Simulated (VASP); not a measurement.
Here is a VASP 6.6.1 calculation.

The input INCAR:

```
PREC = Accurate ; ENCUT = 600
EDIFF = 1E-6 ; ISMEAR = 0
SIGMA = 0.1 ; LREAL = F
LASPH = T ; NELM = 80
ALGO = Normal ; ISIF = 3
LWAVE = F ; LCHARG = F
GGA = PE ; IBRION = 2
NSW = 90 ; EDIFFG = -0.04
```

The input KPOINTS:

```
Automatic mesh
0
Gamma
  6 6 4
```

The input POSCAR:

```
Ga3S2
1.0
    4.4375904500      0.0000000000      0.0000000000
   -2.2187952200      3.8430660600      0.0000000000
    0.0000000000      0.0000000000      5.5041394600
Ga S
3 2
Direct
    0.6666666700      0.3333333300      0.2422697800
    0.6666666700      0.3333333300      0.7577302200
    0.0000000000      0.0000000000      0.5000000000
    0.0000000000      0.0000000000      0.0000000000
    0.3333333300      0.6666666700      0.5000000000
```

Potentials or basis: VASP PAW PBE potentials, release 64 (Ga_d, S).

Launch:

```bash
$ cat potpaw_PBE.64/Ga_d/POTCAR potpaw_PBE.64/S/POTCAR > POTCAR
$ mpirun -np 1 vasp_std > vasp.out
```

Q: What does it give for the relaxed volume?

A: 22.00 Å³/atom.

Q: Predict the relaxed cell.

A: a = 4.327 Å, b = 4.327 Å, c = 6.786 Å, α = 90.00°, β = 90.00°, γ = 120.00°.

Forces in eV/Å, atoms in the order of the input:
```
Ga   0.000  0.000  0.027
Ga   0.000  0.000 -0.027
Ga   0.000  0.000  0.000
S    0.000  0.000  0.000
S    0.000  0.000  0.000
```

Caveat: the volume moved by over 15 % at a fixed basis, so the end points are rough.

The PBE cell relaxation behind this (5 atoms in its input) needed 9.2 min on one MPI rank of Intel Xeon Platinum 8488C (Sapphire Rapids). The host was shared, so the time is rough.
